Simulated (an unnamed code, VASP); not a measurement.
Two plane-wave programs on BeS

The input POSCAR:

```
BeS
1.0
    0.0000000000      2.3856201057      2.3856201057
    2.3856201057      0.0000000000      2.3856201057
    2.3856201057      2.3856201057      0.0000000000
Be S
1 1
Direct
    0.0000000000      0.0000000000      0.0000000000
    0.2500000000      0.2500000000      0.2500000000
```

Contents of INCAR.step1:

```
PREC = Accurate
ENCUT = 520
EDIFF = 1E-5
ISMEAR = 0
SIGMA = 0.01
LREAL = F
LASPH = T
NELM = 60
ALGO = Normal
ISIF = 2
LWAVE = T
LCHARG = F
NBANDS = 11
GGA = PE
```

The input INCAR.step2:

```
PREC = Accurate
ENCUT = 520
EDIFF = 1E-7
ISMEAR = 0
SIGMA = 0.01
LREAL = F
LASPH = T
NELM = 60
ALGO = Normal
ISIF = 2
LWAVE = F
LCHARG = F
GGA = PE
LHFCALC = T
HFSCREEN = 0.2079
PRECFOCK = Normal
NBANDS = 11
ISTART = 1
```

File KPOINTS:

```
regular mesh
0
Gamma
  6 6 6
```

Input for the unnamed code:

```yaml
crystal:
  lattice:
    - [0.0, 2.3856201057, 2.3856201057]
    - [2.3856201057, 0.0, 2.3856201057]
    - [2.3856201057, 2.3856201057, 0.0]
  atoms:
    - { symbol: Be, position: [0.0, 0.0, 0.0] }
    - { symbol: S, position: [0.25, 0.25, 0.25] }
kpoints:
  mp_grid: { grid: [6, 6, 6] }
  band_path:
    path:
      - [0.0, 0.0, 0.0]
      - [-0.5, -0.5, 0.0]
      - [-0.375, -0.375, 0.25]
      - [-0.375, 0.0, 0.375]
      - [0.0, 0.0, 0.5]
      - [-0.5, -0.25, 0.25]
      - [-0.0375, 0.0, 0.0375]
      - [0.0, 0.5, 0.5]
    npoints: 1
hamiltonian:
  xc: hse06
scf:
  occupations: { method: fixed }
  n_extra_bands: 4
output:
  forces: true
  stress: true
  eigenvalues: true
```

Change from the starting cell: hydrostatic strain -2.0%.

Alike in both runs: task single point; functional HSE06; k mesh 6 × 6 × 6; no spin polarisation.

|  | VASP | unnamed code |
| --- | --- | --- |
| version | VASP 6.6.1 | unnamed code |
| potentials or method | VASP PAW PBE potentials, release 64 (Be, S) | plane waves, PAW |
| plane-wave cutoff (eV) | 520 | 420 |
| occupations | gaussian, width 0.01 eV | fixed |
| valence electrons in the cell | 8 | 8 |

```tsv
	VASP	unnamed code	unnamed code less VASP
gap on the k mesh at the Fermi level (eV)	3.93	3.94	+0.010
pressure (GPa)	5.4	5.6	+0.18
```

The unnamed code's warnings: stress exchange threshold loose, stress scf threshold loose.

Run times:

|  | unnamed code | VASP |
| --- | --- | --- |
| wall time | 36 s | not given |
| run on | 2 threads | 1 core |
| processor | AMD EPYC 7R13 (Zen 3) | Intel Xeon Platinum 8259CL (Skylake/Cascade Lake) |
| GPUs | 1 NVIDIA H100 GPU | none |
| launch command | not recorded | `mpirun -np 1 vasp_std > vasp.out` |

Each run was timed once on a shared host, so it is rough. A run may also have computed things that aren't shown. The unnamed code was a development build. These times show the scale of the cost.
